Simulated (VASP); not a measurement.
# In (Pm-3m) in VASP: notebook

Runs on In. Level: LDA. Tasks: relaxation of cell and atoms.

Everything below comes from runs of VASP 6.6.1. Logs are shortened: lines on timing, memory, paths and dates and some standing lists are left out, and cuts for length are marked.

### 1 The cell of the first run

The structure is cubic, space group Pm-3m (No. 221). Conventional cell: a = 2.984 Å, b = 2.984 Å, c = 2.984 Å, α = 90.00°, β = 90.00°, γ = 90.00°. In (site symmetry m-3m) has 6 In at 2.98 Å within 3.9 Å.

This isn't the form of In at room conditions, which is tetragonal.

### 2 Relaxation of cell and atoms, LDA

INCAR

```
PREC     = Accurate       # precision mode
ENCUT    = 500            # plane-wave cutoff, eV
EDIFF    = 1E-7           # SCF threshold, eV
ISMEAR   = -1             # smearing method
SIGMA    = 0.05           # smearing width, eV
LREAL    = F              # projectors in reciprocal space
LASPH    = T              # aspherical terms in the spheres
NELM     = 120            # most SCF steps
ALGO     = Normal         # electronic algorithm
ISIF     = 3              # what is computed and relaxed
LWAVE    = F              # write WAVECAR
LCHARG   = F              # write CHGCAR
IBRION   = 2              # ionic algorithm
NSW      = 60             # ionic steps
EDIFFG   = -0.005         # ionic threshold
GGA_COMPAT= F            
NELMIN   = 4
```

KPOINTS

```
Automatic mesh
0
Gamma
  14 14 14
```

POSCAR

```
In
1.0
    2.9844798467      0.0000000000      0.0000000000
    0.0000000000      2.9844798467      0.0000000000
    0.0000000000      0.0000000000      2.9844798467
In
1
Direct
    0.0000000000      0.0000000000      0.0000000000
```

Potentials or basis: VASP PAW LDA potentials, release 64 (In_d).

The run is started by

```bash
$ cat potpaw_LDA.64/In_d/POTCAR > POTCAR
$ mpirun -np 1 vasp_std > vasp.out
```

OUTCAR:

```text
PREC = Accurate
   ENCUT = 500
   EDIFF = 1E-7
   ISMEAR = -1
   LREAL = F
   LASPH = T
   NELM = 120
   ISIF = 3
   IBRION = 2
   NSW = 60
   EDIFFG = -0.005
   NELMIN = 4

 ion  position               nearest neighbor table
   1  0.000  0.000  0.000-

  LATTYP: Found a simple cubic cell.
 ALAT       =     2.9844798467

  Lattice vectors:

 A1 = (   2.9844798467,   0.0000000000,   0.0000000000)
 A2 = (   0.0000000000,   2.9844798467,   0.0000000000)
 A3 = (   0.0000000000,   0.0000000000,   2.9844798467)

Analysis of symmetry for initial positions (statically):
=====================================================================
 Subroutine PRICEL returns:
 Original cell was already a primitive cell.

 Routine SETGRP: Setting up the symmetry group for a
 simple cubic supercell.

 Subroutine GETGRP returns: Found 48 space group operations
 (whereof 48 operations were pure point group operations)
 out of a pool of 48 trial point group operations.

The static configuration has the point symmetry O_h .

Analysis of symmetry for dynamics (positions and initial velocities):
=====================================================================
 Subroutine PRICEL returns:
 Original cell was already a primitive cell.

 Routine SETGRP: Setting up the symmetry group for a
 simple cubic supercell.

 Subroutine GETGRP returns: Found 48 space group operations
 (whereof 48 operations were pure point group operations)
 out of a pool of 48 trial point group operations.

The dynamic configuration has the point symmetry O_h .

 Subroutine INISYM returns: Found 48 space group operations
 (whereof 48 operations are pure point group operations),
 and found     1 'primitive' translations

----------------------------------------------------------------------------------------

                                     Primitive cell

  volume of cell :      26.5831

  direct lattice vectors                    reciprocal lattice vectors
     2.984479847  0.000000000  0.000000000     0.335066763  0.000000000  0.000000000
     0.000000000  2.984479847  0.000000000     0.000000000  0.335066763  0.000000000
     0.000000000  0.000000000  2.984479847     0.000000000  0.000000000  0.335066763

  length of vectors
     2.984479847  2.984479847  2.984479847     0.335066763  0.335066763  0.335066763

  position of ions in fractional coordinates (direct lattice)
     0.000000000  0.000000000  0.000000000

  ion indices of the primitive-cell ions
   primitive index   ion index
                 1           1

----------------------------------------------------------------------------------------

 KPOINTS: Automatic mesh

Automatic generation of k-mesh.
 Grid dimensions read from file:
 generate k-points for:   14   14   14

 Generating k-lattice:

  Cartesian coordinates                     Fractional coordinates (reciprocal lattice)
     0.023933340  0.000000000  0.000000000     0.071428571  0.000000000  0.000000000
     0.000000000  0.023933340  0.000000000     0.000000000  0.071428571  0.000000000
     0.000000000  0.000000000  0.023933340     0.000000000  0.000000000  0.071428571

  Length of vectors
     0.023933340  0.023933340  0.023933340

  Shift w.r.t. Gamma in fractional coordinates (k-lattice)
     0.000000000  0.000000000  0.000000000

 Subroutine IBZKPT returns following result:
 ===========================================

 Found    120 irreducible k-points:

 Following reciprocal coordinates:
            Coordinates               Weight
  0.000000  0.000000  0.000000      1.000000
  0.071429  0.000000  0.000000      6.000000
  0.142857  0.000000  0.000000      6.000000
  0.214286  0.000000  0.000000      6.000000
  0.285714  0.000000  0.000000      6.000000
  0.357143  0.000000  0.000000      6.000000
[... 16 lines left out ...]
  0.285714  0.214286  0.000000     24.000000
  0.357143  0.214286  0.000000     24.000000
 [... further k-points ...]
   k-points           NKPTS =    120   k-points in BZ     NKDIM =    120   number of bands    NBANDS=     10
   number of dos      NEDOS =    301   number of ions     NIONS =      1
   total plane-waves  NPLWV =  13824
   dimension x,y,z NGX =    24 NGY =   24 NGZ =   24
   dimension x,y,z NGXF=    48 NGYF=   48 NGZF=   48
   ions per type =               1
   NGX,Y,Z   is equivalent  to a cutoff of  13.37, 13.37, 13.37 a.u.
   NGXF,Y,Z  is equivalent  to a cutoff of  26.74, 26.74, 26.74 a.u.
 SYSTEM =  unknown system
   PREC   = accura    normal or accurate (medium, high low for compatibility)
   ISTART =      0    job   : 0-new  1-cont  2-samecut
   ICHARG =      2    charge: 1-file 2-atom 10-const
   ISPIN  =      1    spin polarized calculation?
   LNONCOLLINEAR =      F non collinear calculations
   LSORBIT =      F    spin-orbit coupling
   LASPH  =      T    aspherical Exc in radial PAW
   ENCUT  =  500.0 eV  36.75 Ry    6.06 a.u.   5.44  5.44  5.44*2*pi/ulx,y,z
   NELM   =    120;   NELMIN=  4; NELMDL= -5     # of ELM steps
   EDIFF  = 0.1E-06   stopping-criterion for ELM
   LREAL  =      F    real-space projection
   EDIFFG = -.5E-02   stopping-criterion for IOM
   NSW    =     60    number of steps for IOM
   IBRION =      2    ionic relax: 0-MD 1-quasi-New 2-CG
   NFREE  =      1    steps in history (QN), initial steepest desc. (CG)
   ISIF   =      3    stress and relaxation
   ISYM   =      2    0-nonsym 1-usesym 2-fastsym
   POTIM  = 0.5000    time-step for ionic-motion
   TEBEG  =    0.0;   TEEND  =   0.0 temperature during run
   PSTRESS=    0.0 pullay stress
   NELECT =      13.0000    total number of electrons
   NUPDOWN=      -1.0000    fix difference up-down
   EMIN   =  10.00;   EMAX   =-10.00  energy-range for DOS
   EFERMI =   0.00;   METHOD = LEGACY
   ISMEAR =    -1;   SIGMA  =   0.05  broadening in eV -4-tet -1-fermi 0-gaus
   EFERMI_NEDOS =   21; number of points for ismear=-14 and -15
   IALGO  =     38    algorithm
   IMIX   =      4    mixing-type and parameters
     AMIX     =   0.40;   BMIX     =  1.00
     AMIX_MAG =   1.60;   BMIX_MAG =  1.00
  volume/ion in A,a.u.               =      26.58       179.39
  Fermi-wavevector in a.u.,A,eV,Ry     =   1.289795  2.437359 22.634253  1.663571
  Thomas-Fermi vector in A             =   2.421666
   LORBIT       =      0    0 simple, 1 ext, 2 COOP (PROOUT), +10 PAW based schemes
   GGA     = CA    functional components
   LHFCALC =     F    Hartree Fock is set to
   AEXX    =    0.0000 exact exchange contribution
   IVDW    =     0    specifies the selected vdW correction
   LEPSILON=     F    determine dielectric tensor
   LRPA    =     F    only Hartree local field effects (RPA)
 conjugate gradient relaxation of ions
 non-spin polarized calculation
  energy-cutoff  :      500.00
  volume of cell :       26.58
 maximum number of plane-waves:       695
 NGX is ok and might be reduce to    24

--------------------------------------- Ionic step        1  -------------------------------------------

 number of electron      13.0000009 magnetization

 Free energy of the ion-electron system (eV)
  ---------------------------------------------------
  ext. energy  EPLUGINS =         0.00000000
  ---------------------------------------------------
  free energy    TOTEN  =        -3.14637456 eV

  energy without entropy =       -3.14194135  energy(sigma->0) =       -3.14415795

------------------------ aborting loop because EDIFF is reached ----------------------------------------

  FORCE on cell =-STRESS in cart. coord.  units (eV):
  Direction    XX          YY          ZZ          XY          YZ          ZX
  --------------------------------------------------------------------------------------
  -------------------------------------------------------------------------------------
  Total       -0.0950826     -0.0950826     -0.0950826     -0.0000000      0.0000000      0.0000000
  in kB       -5.7306762     -5.7306762     -5.7306762     -0.0000000      0.0000000      0.0000000
  external PRESSURE =      -5.7306762 kB  Pullay stress =       0.0000000 kB

 VOLUME and BASIS-vectors are now :
 -----------------------------------------------------------------------------
  energy-cutoff  :      500.00
  volume of cell :       26.58
      direct lattice vectors                 reciprocal lattice vectors
     2.984479847  0.000000000  0.000000000     0.335066763  0.000000000  0.000000000
     0.000000000  2.984479847  0.000000000     0.000000000  0.335066763  0.000000000
     0.000000000  0.000000000  2.984479847     0.000000000  0.000000000  0.335066763
[... 36 lines left out ...]
 POSITION                                       TOTAL-FORCE (eV/Angst)
 -----------------------------------------------------------------------------------
      0.00000      0.00000      0.00000        -0.000000      0.000000      0.000000
 -----------------------------------------------------------------------------------
    total drift:                                0.000000     -0.000000      0.000000

  FREE ENERGIE OF THE ION-ELECTRON SYSTEM (eV)
  ---------------------------------------------------
  free  energy   TOTEN  =        -3.1469479517 eV

  energy  without entropy=       -3.1425505526  energy(sigma->0) =       -3.14474925

--------------------------------------- Ionic step        3  -------------------------------------------

 number of electron      13.0000004 magnetization

 Free energy of the ion-electron system (eV)
  ---------------------------------------------------
  ext. energy  EPLUGINS =         0.00000000
  ---------------------------------------------------
  free energy    TOTEN  =        -3.14695441 eV

  energy without entropy =       -3.14255346  energy(sigma->0) =       -3.14475394

 E-fermi :   6.9725     XC(G=0): -10.4261

 val. band max:        6.9710610864   @ k =   0.4286   0.4286   0.4286
 cond. band min:       7.0174554134   @ k =   0.4286   0.3571   0.2143
 fundamental gap:      0.0463943270
 Fermi energy:         6.9725273230

 k-point     1 :       0.0000    0.0000    0.0000
  band No.  band energies     occupation
      1      -8.0615      2.00000
      2      -8.0615      2.00000
      3      -7.1744      2.00000
      4      -7.1744      2.00000
      5      -7.1744      2.00000
      6      -2.5649      2.00000
      7      14.6199      0.00000
      8      14.6199      0.00000
      9      14.6199      0.00000
     10      18.1004      0.00000

 k-point     2 :       0.0714    0.0000    0.0000
  band No.  band energies     occupation
      1      -8.0586      2.00000
      2      -8.0313      2.00000
      3      -7.1869      2.00000
      4      -7.1869      2.00000
      5      -7.1734      2.00000
      6      -2.4731      2.00000
      7      13.4617      0.00000
      8      14.7285      0.00000
      9      14.7285      0.00000
     10      18.1480      0.00000
[... 274 lines left out ...]
 k-point    24 :       0.3571    0.2143    0.0000
  band No.  band energies     occupation
      1      -7.8704      2.00000
      2      -7.5237      2.00000
      3      -7.4220      2.00000
      4      -7.3627      2.00000
      5      -7.2501      2.00000
      6       0.5975      2.00000
      7       6.4936      1.99986
      8      11.7023      0.00000
      9      17.2475      0.00000
     10      17.9744      0.00000

 [... further k-points ...]

------------------------ aborting loop because EDIFF is reached ----------------------------------------

  FORCE on cell =-STRESS in cart. coord.  units (eV):
  Direction    XX          YY          ZZ          XY          YZ          ZX
  --------------------------------------------------------------------------------------
  -------------------------------------------------------------------------------------
  Total        0.0002171      0.0002171      0.0002171     -0.0000000     -0.0000000     -0.0000000
  in kB        0.0132440      0.0132440      0.0132440     -0.0000000     -0.0000000     -0.0000000
  external PRESSURE =       0.0132440 kB  Pullay stress =       0.0000000 kB

 VOLUME and BASIS-vectors are now :
 -----------------------------------------------------------------------------
  energy-cutoff  :      500.00
  volume of cell :       26.26
      direct lattice vectors                 reciprocal lattice vectors
     2.972238110  0.000000000  0.000000000     0.336446800  0.000000000  0.000000000
    -0.000000000  2.972238110  0.000000000     0.000000000  0.336446800 -0.000000000
    -0.000000000  0.000000000  2.972238110    -0.000000000 -0.000000000  0.336446800

 POSITION                                       TOTAL-FORCE (eV/Angst)
 -----------------------------------------------------------------------------------
      0.00000      0.00000      0.00000         0.000000      0.000000      0.000000
 -----------------------------------------------------------------------------------
    total drift:                                0.000000     -0.000000      0.000000

  FREE ENERGIE OF THE ION-ELECTRON SYSTEM (eV)
  ---------------------------------------------------
  free  energy   TOTEN  =        -3.1469544120 eV

  energy  without entropy=       -3.1425534613  energy(sigma->0) =       -3.14475394

 reached required accuracy - stopping structural energy minimisation
```

It took 41 s on 1 thread of Intel Xeon (Emerald Rapids), shared host; peak memory 0.15 GiB.

Results:

* Free energy: -3.1470 eV
* Relaxed volume: 26.26 Å³/atom
* Relaxed cell: a = 2.972 Å, b = 2.972 Å, c = 2.972 Å, α = 90.00°, β = 90.00°, γ = 90.00°
* Space group after relaxing (to 0.1 Å): Pm-3m (No. 221)
* Energy gained by relaxing: 0.6 meV/atom
* Ionic steps: 3
* Pressure after relaxing: 0.0 GPa
* Band gap on the k mesh: zero (an odd number of electrons rules out a gap without spin polarisation)

The path:
| step | energy change (eV) | largest force (eV/Å) | pressure (GPa) | volume (Å³) |
| --- | --- | --- | --- | --- |
| 1 | 0.0000 | 0.0000 | -0.57 | 26.58 |
| 2 | -0.0006 | 0.0000 | 0.07 | 26.22 |
| 3 | -0.0006 | 0.0000 | 0.00 | 26.26 |

Final structure:
```yaml
crystal:
  lattice:
    - [2.97224, 0.00000, 0.00000]
    - [0.00000, 2.97224, 0.00000]
    - [0.00000, 0.00000, 2.97224]
  atoms:
    - { symbol: In, position: [0.00000, 0.00000, 0.00000] }
```

Caveat: spin-orbit coupling is left out, which moves the levels of the heavy elements.

### 3 Relaxation of cell and atoms, LDA

INCAR

```
PREC = Accurate
ENCUT = 500
EDIFF = 1E-7
ISMEAR = 1
SIGMA = 0.01
LREAL = False
LASPH = True
NELM = 120
ALGO = Normal
ISIF = 3
LWAVE = False
LCHARG = False
IBRION = 2
NSW = 60
EDIFFG = -0.005
GGA_COMPAT = False
NELMIN = 4
```

KPOINTS

```
regular mesh
0
Gamma
  14 14 14
```

POSCAR is that of step 2.

Potentials or basis: VASP PAW LDA potentials, release 64 (In_d).

The run is started by

```bash
$ cat potpaw_LDA.64/In_d/POTCAR > POTCAR
$ mpirun -np 1 vasp_std > vasp.out
```

It took 37 s on 1 thread of Intel Xeon 8481C, shared host; peak memory 0.15 GiB.

Results (log left out):

```
Free energy                           : -3.1447 eV
Relaxed volume                        : 26.25 Å³/atom
Relaxed cell                          : a = 2.972 Å, b = 2.972 Å, c = 2.972 Å, α = 90.00°, β = 90.00°, γ = 90.00°
Space group after relaxing (to 0.1 Å) : Pm-3m (No. 221)
Energy gained by relaxing             : 0.6 meV/atom
Ionic steps                           : 3
Pressure after relaxing               : 0.0 GPa
Band gap on the k mesh                : zero (an odd number of electrons rules out a gap without spin polarisation)
```

The path:
```tsv
step	energy change (eV)	largest force (eV/Å)	pressure (GPa)	volume (Å³)
1	0.0000	0.0000	-0.56	26.58
2	-0.0006	0.0000	0.03	26.22
3	-0.0006	0.0000	-0.01	26.25
```

Final structure:
```yaml
crystal:
  lattice:
    - [2.97185, 0.00000, 0.00000]
    - [0.00000, 2.97185, 0.00000]
    - [0.00000, 0.00000, 2.97185]
  atoms:
    - { symbol: In, position: [0.00000, 0.00000, 0.00000] }
```

Levels at points of the mesh, in eV from the Fermi level:
| k point | band 4 | band 5 | band 6 | band 7 | band 8 | band 9 |
| --- | --- | --- | --- | --- | --- | --- |
| (0.00, 0.00, 0.00) | -14.15 | -14.15 | -9.54 | 7.65 | 7.65 | 7.65 |
| (0.50, 0.00, 0.00) | -14.39 | -14.12 | -5.53 | -3.68 | 10.98 | 10.98 |
| (0.50, 0.50, 0.00) | -14.36 | -13.90 | -1.39 | -0.72 | -0.72 | 4.08 |
| (0.50, 0.50, 0.50) | -13.88 | -13.88 | 2.20 | 2.20 | 2.20 | 3.55 |

Caveat: spin-orbit coupling is left out, which moves the levels of the heavy elements.

The gap in the log of VASP goes by the Fermi energy; the results here count the filled bands.